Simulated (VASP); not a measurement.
# Li2Se (Fm-3m) in VASP: a series of runs

The runs below take Li2Se through elastic constants, with PBEsol.

All numbers are computed with VASP 6.6.1; they aren't measurements. Logs are shortened: lines on timing, memory, paths and dates and some standing lists are left out, and cuts for length are marked.

## 1. The cell of the first run

It takes space group Fm-3m (No. 225, cubic). Conventional cell: a = 5.892 Å, b = 5.892 Å, c = 5.892 Å, α = 90.00°, β = 90.00°, γ = 90.00°. Within 3.4 Å of Li (site symmetry -43m) lie 4 Se at 2.55 Å and 6 Li at 2.95 Å. Within 3.4 Å of Se (site symmetry m-3m) lie 8 Li at 2.55 Å.

## 2. Elastic constants, PBEsol

INCAR

```
SYSTEM = Li2Se
ALGO = Normal
EDIFF = 1E-8
ENCUT = 750
GGA = PS
GGA_COMPAT = .FALSE.
IBRION = 6
ISIF = 3
ISMEAR = 0
LASPH = .TRUE.
LCHARG = .FALSE.
LREAL = .FALSE.
LWAVE = .FALSE.
NBANDS = 13
NELM = 120
NFREE = 2
NSW = 1
POTIM = 0.015
PREC = Accurate
SIGMA = 0.01
```

KPOINTS

```
k-points
0
G
  6 6 6
  0 0 0
```

POSCAR

```
Li2Se
1.0
    0.0000000000      2.9458459284      2.9458459284
    2.9458459284      0.0000000000      2.9458459284
    2.9458459284      2.9458459284      0.0000000000
Li Se
2 1
Direct
    0.2500000000      0.2500000000      0.2500000000
    0.7500000000      0.7500000000      0.7500000000
    0.0000000000      0.0000000000      0.0000000000
```

Potentials or basis: VASP PAW PBE potentials, release 64 (Li_sv, Se).

Command:

```console
cat potpaw_PBE.64/Li_sv/POTCAR potpaw_PBE.64/Se/POTCAR > POTCAR
mpirun -np 1 vasp_std > vasp.out
```

OUTCAR:

```text
SYSTEM = Li2Se
   EDIFF = 1E-8
   ENCUT = 750
   GGA = PS
   IBRION = 6
   ISIF = 3
   ISMEAR = 0
   LASPH = .TRUE.
   LREAL = .FALSE.
   NELM = 120
   NFREE = 2
   NSW = 1
   POTIM = 0.015
   PREC = Accurate

 ion  position               nearest neighbor table
   1  0.250  0.250  0.250-   3 2.55   3 2.55   3 2.55   3 2.55
   2  0.750  0.750  0.750-   3 2.55   3 2.55   3 2.55   3 2.55
   3  0.000  0.000  0.000-   2 2.55   2 2.55   2 2.55   1 2.55   1 2.55   1 2.55   2 2.55   1 2.55

  LATTYP: Found a face centered cubic cell.
 ALAT       =     5.8916918568

  Lattice vectors:

 A1 = (   0.0000000000,   2.9458459284,   2.9458459284)
 A2 = (   2.9458459284,   0.0000000000,   2.9458459284)
 A3 = (   2.9458459284,   2.9458459284,   0.0000000000)

Analysis of symmetry for initial positions (statically):
=====================================================================
 Subroutine PRICEL returns:
 Original cell was already a primitive cell.

 Routine SETGRP: Setting up the symmetry group for a
 face centered cubic supercell.

 Subroutine GETGRP returns: Found 48 space group operations
 (whereof 48 operations were pure point group operations)
 out of a pool of 48 trial point group operations.

The static configuration has the point symmetry O_h .

Analysis of symmetry for dynamics (positions and initial velocities):
=====================================================================
 Subroutine PRICEL returns:
 Original cell was already a primitive cell.

 Routine SETGRP: Setting up the symmetry group for a
 face centered cubic supercell.

 Subroutine GETGRP returns: Found 48 space group operations
 (whereof 48 operations were pure point group operations)
 out of a pool of 48 trial point group operations.

The dynamic configuration has the point symmetry O_h .

 Subroutine INISYM returns: Found 48 space group operations
[... 1115 lines left out ...]
      9       9.7297      0.00000
     10       9.9894      0.00000
     11      10.3773      0.00000
     12      10.6616      0.00000
     13      14.9667      0.00000

 [... further k-points ...]

------------------------ aborting loop because EDIFF is reached ----------------------------------------

  FORCE on cell =-STRESS in cart. coord.  units (eV):
  Direction    XX          YY          ZZ          XY          YZ          ZX
  --------------------------------------------------------------------------------------
  -------------------------------------------------------------------------------------
  Total        0.3264359      0.3277483      0.3277483      0.0000000      0.0000000      0.0000000
  in kB       10.2293574     10.2704861     10.2704861      0.0000000      0.0000000      0.0000000
  external PRESSURE =      10.2567765 kB  Pullay stress =       0.0000000 kB
[... 18 lines left out ...]
  FREE ENERGIE OF THE ION-ELECTRON SYSTEM (eV)
  ---------------------------------------------------
  free  energy   TOTEN  =       -11.5538688975 eV

  energy  without entropy=      -11.5538688975  energy(sigma->0) =      -11.55386890

 INTERNAL STRAIN TENSORS FROM STRAINED CELLS
 ============================================

 INTERNAL STRAIN TENSOR FOR ION    1 for displacements in x,y,z  (eV/Angst):
          X           Y           Z          XY          YZ          ZX
  --------------------------------------------------------------------------------
  x    -0.00000    -0.00000     0.00000    -0.00000    -1.70571     0.00000
  y     0.00000     0.00000     0.00000    -0.00000     0.00000    -1.70532
  z     0.00000    -0.00000     0.00000    -1.70558    -0.00000     0.00000

 INTERNAL STRAIN TENSORS FROM DISPLACED ATOMS
 ============================================

 INTERNAL STRAIN TENSOR FOR ION    1 for displacements in x,y,z  (eV/Angst):
          X           Y           Z          XY          YZ          ZX
  --------------------------------------------------------------------------------
  x     0.00000     0.00000     0.00000     0.00000    -1.70215     0.00000
  y    -0.00000    -0.00000    -0.00000     0.00000     0.00000    -1.70215
  z     0.00000     0.00000    -0.00000    -1.70215     0.00000     0.00000

 INTERNAL STRAIN TENSOR FOR ION    3 for displacements in x,y,z  (eV/Angst):
          X           Y           Z          XY          YZ          ZX
  --------------------------------------------------------------------------------
  x     0.00000     0.00000     0.00000     0.00000     0.00000     0.00000
  y     0.00000     0.00000     0.00000     0.00000     0.00000     0.00000
  z     0.00000     0.00000     0.00000     0.00000     0.00000     0.00000

 Eigenvectors and eigenvalues of the dynamical matrix
 ----------------------------------------------------

   1 f  =   10.878242 THz    68.350011 2PiTHz  362.859098 cm-1    44.988774 meV
             X         Y         Z           dx          dy          dz
      1.472923  1.472923  1.472923     0.000000   -0.000000    0.707107
      4.418769  4.418769  4.418769     0.000000   -0.000000   -0.707107
      0.000000  0.000000  0.000000    -0.000000    0.000000    0.000000
[... 43 lines left out ...]
   9 f/i=    0.001299 THz     0.008164 2PiTHz    0.043340 cm-1     0.005374 meV
             X         Y         Z           dx          dy          dz
      1.472923  1.472923  1.472923     0.031990   -0.106355    0.251216
      4.418769  4.418769  4.418769     0.031990   -0.106355    0.251216
      0.000000  0.000000  0.000000     0.107321   -0.356803    0.842784

--------------------------------------------------------------------------------------------------------

 ELASTIC MODULI CONTR FROM IONIC RELAXATION (kBar)
 Direction    XX          YY          ZZ          XY          YZ          ZX
 --------------------------------------------------------------------------------
 XX          -0.0000     -0.0000     -0.0000      0.0000      0.0000     -0.0000
 YY          -0.0000     -0.0000     -0.0000      0.0000      0.0000     -0.0000
 ZZ          -0.0000     -0.0000     -0.0000     -0.0000      0.0000     -0.0000
 XY           0.0000      0.0000     -0.0000    -53.4988     -0.0000      0.0000
 YZ           0.0000      0.0000      0.0000     -0.0000    -53.4988      0.0000
 ZX          -0.0000     -0.0000     -0.0000      0.0000      0.0000    -53.4988
 --------------------------------------------------------------------------------

 TOTAL ELASTIC MODULI (kBar)
 Direction    XX          YY          ZZ          XY          YZ          ZX
 --------------------------------------------------------------------------------
 XX         728.9258    216.2306    216.2306     -0.0000      0.0000      0.0000
 YY         216.2306    728.9258    216.2306     -0.0000     -0.0000      0.0000
 ZZ         216.2306    216.2306    728.9258      0.0000     -0.0000      0.0000
 XY          -0.0000     -0.0000      0.0000    305.2632     -0.0000      0.0000
 YZ           0.0000     -0.0000     -0.0000     -0.0000    305.2632      0.0000
 ZX           0.0000      0.0000      0.0000      0.0000      0.0000    305.2632
 --------------------------------------------------------------------------------
```

OSZICAR:

```text
N       E                     dE             d eps       ncg     rms          rms(c)
DAV:   1     0.522312406130E+02    0.52231E+02   -0.66214E+03   416   0.116E+03
DAV:   2    -0.388209406748E+01   -0.56113E+02   -0.53166E+02   501   0.223E+02
DAV:   3    -0.116410570247E+02   -0.77590E+01   -0.77088E+01   797   0.491E+01
DAV:   4    -0.117556782347E+02   -0.11462E+00   -0.11460E+00   514   0.921E+00
[... 192 lines left out ...]
DAV:   4    -0.115538684013E+02    0.84954E-05   -0.58236E-05  1003   0.464E-02    0.106E-02
DAV:   5    -0.115538689213E+02   -0.52004E-06   -0.33361E-06  1007   0.142E-02    0.343E-03
DAV:   6    -0.115538688880E+02    0.33283E-07   -0.27805E-07  1165   0.312E-03    0.161E-03
DAV:   7    -0.115538688975E+02   -0.94757E-08   -0.59013E-08  1056   0.145E-03
  17 F= -.11553869E+02 E0= -.11553869E+02  d E =-.195783-127
```

It took 5.3 min on 1 thread of Intel Xeon 6975P-C (Granite Rapids), shared host; peak memory 0.36 GiB.

Results:

- Elastic constants C11, C12, C44: 74, 23, 31 GPa
- Voigt bulk modulus: 40 GPa
- Highest phonon frequency at Γ, LO-TO splitting left out: 363 cm⁻¹

Phonon frequencies in cm⁻¹ (negative: imaginary):
| q point | frequencies |
| --- | --- |
| (0.000, 0.000, 0.000) | 0 0 0 301 301 301 363 363 363 |

Elastic tensor in Voigt notation (GPa, in the Cartesian axes of the cell as first typed):
```
74 23 23  0  0  0
23 74 23  0  0  0
23 23 74  0  0  0
 0  0  0 31  0  0
 0  0  0  0 31  0
 0  0  0  0  0 31
```

Clamped-ion elastic tensor (GPa):
```
74 23 23  0  0  0
23 74 23  0  0  0
23 23 74  0  0  0
 0  0  0 36  0  0
 0  0  0  0 36  0
 0  0  0  0  0 36
```

On the elastic constants: the cell is under a pressure of 1.0 GPa, the mean of the first three numbers on OUTCAR's first "in kB" line. That line isn't among those quoted here. By convention, VASP's IBRION = 6 tables give the curvature of the energy in logarithmic strain, while the moduli and stability follow from the slopes of stress against strain. In a stressed cell the two differ by the pressure in the nine constants of the upper-left block (C11, C12, …, C33). So 1.0 GPa was added to those nine, and the others, such as C44, are unchanged. That makes C11 74 GPa in place of 73, and the Voigt bulk modulus 40 GPa in place of 39. The table in the OUTCAR excerpt is as VASP printed it.

Caveat: the cell is under stress, which shifts elastic constants; the PAW data sets were made with another functional, which shifts forces and pressure a little.

## 3. Elastic constants, PBEsol

This run uses another cell than the first one, of 17.51 Å³/atom.

INCAR

```
SYSTEM = Li2Se
  ALGO = Normal
  EDIFF = 1E-8
  ENCUT = 750
  GGA = PS
  GGA_COMPAT = .FALSE.
  IBRION = 6
  ISIF = 3
  ISMEAR = 0
  LASPH = .TRUE.
  LCHARG = .FALSE.
  LREAL = .FALSE.
  LWAVE = .FALSE.
  NELM = 120
  NFREE = 2
  NSW = 1
  POTIM = 0.015
  PREC = Accurate
  SIGMA = 0.01
```

KPOINTS is that of step 2.

POSCAR

```
Li2Se
1.0
    0.0000000000      2.9723716869      2.9723716869
    2.9723716869      0.0000000000      2.9723716869
    2.9723716869      2.9723716869      0.0000000000
Li Se
2 1
Direct
    0.2500000000      0.2500000000      0.2500000000
    0.7500000000      0.7500000000      0.7500000000
    0.0000000000      0.0000000000      0.0000000000
```

Potentials or basis: VASP PAW PBE potentials, release 64 (Li_sv, Se).

Command:

```console
cat potpaw_PBE.64/Li_sv/POTCAR potpaw_PBE.64/Se/POTCAR > POTCAR
mpirun -np 1 vasp_std > vasp.out
```

OUTCAR:

```text
SYSTEM = Li2Se
   EDIFF = 1E-8
   ENCUT = 750
   GGA = PS
   IBRION = 6
   ISIF = 3
   ISMEAR = 0
   LASPH = .TRUE.
   LREAL = .FALSE.
   NELM = 120
   NFREE = 2
   NSW = 1
   POTIM = 0.015
   PREC = Accurate

 ion  position               nearest neighbor table
   1  0.250  0.250  0.250-   3 2.57   3 2.57   3 2.57   3 2.57
[... 765 lines left out ...]
      4.458558  4.458558  4.458558     0.195197   -0.525781   -0.430642
      0.000000  0.000000  0.000000    -0.000000   -0.000000    0.000000
[... 43 lines left out ...]
   9 f/i=    0.000035 THz     0.000217 2PiTHz    0.001152 cm-1     0.000143 meV
             X         Y         Z           dx          dy          dz
      1.486186  1.486186  1.486186    -0.274553    0.001035    0.003267
      4.458558  4.458558  4.458558    -0.274553    0.001035    0.003267
      0.000000  0.000000  0.000000    -0.921458    0.003474    0.010964

--------------------------------------------------------------------------------------------------------

 ELASTIC MODULI CONTR FROM IONIC RELAXATION (kBar)
 Direction    XX          YY          ZZ          XY          YZ          ZX
 --------------------------------------------------------------------------------
 XX          -0.0000     -0.0000     -0.0000     -0.0000     -0.0000     -0.0000
 YY          -0.0000     -0.0000     -0.0000     -0.0000     -0.0000     -0.0000
 ZZ          -0.0000     -0.0000     -0.0000     -0.0000     -0.0000     -0.0000
 XY          -0.0000     -0.0000     -0.0000    -38.5639     -0.0000     -0.0000
 YZ          -0.0000     -0.0000     -0.0000     -0.0000    -38.5639     -0.0000
 ZX          -0.0000     -0.0000     -0.0000     -0.0000     -0.0000    -38.5639
 --------------------------------------------------------------------------------

 TOTAL ELASTIC MODULI (kBar)
 Direction    XX          YY          ZZ          XY          YZ          ZX
 --------------------------------------------------------------------------------
 XX         694.8886    190.2588    190.2588      0.0000     -0.0000      0.0000
 YY         190.2588    694.8886    190.2588     -0.0000      0.0000      0.0000
 ZZ         190.2588    190.2588    694.8886      0.0000     -0.0000     -0.0000
 XY           0.0000     -0.0000      0.0000    289.1141     -0.0000     -0.0000
 YZ          -0.0000      0.0000     -0.0000     -0.0000    289.1141     -0.0000
 ZX           0.0000      0.0000     -0.0000     -0.0000     -0.0000    289.1141
 --------------------------------------------------------------------------------
```

It took 4.5 min on 1 thread of Intel Xeon 6975P-C (Granite Rapids), shared host; peak memory 0.31 GiB.

What came out:

- Elastic constants C11, C12, C44: 70, 19, 29 GPa
- Voigt bulk modulus: 36 GPa
- Highest phonon frequency at Γ, LO-TO splitting left out: 351 cm⁻¹

Phonon frequencies in cm⁻¹ (negative: imaginary):
| q point | frequencies |
| --- | --- |
| (0.000, 0.000, 0.000) | 0 0 0 287 287 287 351 351 351 |

Elastic tensor in Voigt notation (GPa, in the Cartesian axes of the cell as first typed):
```
70 19 19  0  0  0
19 70 19  0  0  0
19 19 70  0  0  0
 0  0  0 29  0  0
 0  0  0  0 29  0
 0  0  0  0  0 29
```

Clamped-ion elastic tensor (GPa):
```
70 19 19  0  0  0
19 70 19  0  0  0
19 19 70  0  0  0
 0  0  0 33  0  0
 0  0  0  0 33  0
 0  0  0  0  0 33
```

On the elastic constants: here the cell is under a pressure of 0.02 GPa, so 0.02 GPa was added to the nine constants of the upper-left block (C11, C12, …, C33). That makes C11 70 GPa in place of 69. The table in the OUTCAR excerpt is as VASP printed it.

Caveat: the PAW data sets were made with another functional, which shifts forces and pressure a little.
